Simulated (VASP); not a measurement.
A run of VASP 6.6.1 is set up as follows.

The input INCAR:

```
ALGO     = Normal         # electronic algorithm
EDIFF    = 1E-6           # SCF threshold, eV
ENCUT    = 690            # plane-wave cutoff, eV
GGA      = PE             # functional
GGA_COMPAT= False        
ISIF     = 2              # what is computed and relaxed
ISMEAR   = -1             # smearing method
LASPH    = True           # aspherical terms in the spheres
LCHARG   = False          # write CHGCAR
LREAL    = False          # projectors in reciprocal space
LWAVE    = False          # write WAVECAR
NBANDS   = 23             # bands
NELM     = 120            # most SCF steps
PREC     = Accurate       # precision mode
SIGMA    = 0.1            # smearing width, eV
```

File KPOINTS:

```
k-points
0
Gamma
  13 13 13
```

Contents of POSCAR:

```
Fe
1.0
    0.0000000000      2.3361040874      2.3361040874
    2.3361040874      0.0000000000      2.3361040874
    2.3361040874      2.3361040874      0.0000000000
Fe
2
Direct
    0.1250000000      0.1250000000      0.1250000000
    0.8750000000      0.8750000000      0.8750000000
```

Potentials or basis: VASP PAW PBE potentials, release 64 (Fe_sv).

Command:

```bash
$ cat potpaw_PBE.64/Fe_sv/POTCAR > POTCAR
$ mpirun -np 1 vasp_std > vasp.out
```

Question: Predict the pressure.

Answer: 25.0 GPa.

Question: What does it give for the band gap on the k mesh?

Answer: Zero (bands 16 and 17 overlap by 0.92 eV).

Caveat: the cell stands under pressure; the run has no spin polarisation. Spin polarisation is off, so any magnetic state and its effect on volume and gap are missing.

The PBE single point behind this (2 atoms in its input) took 24 s of wall time on one MPI rank of AMD EPYC 9R45 (Zen 5). The host was shared with other jobs, which can slow a run.
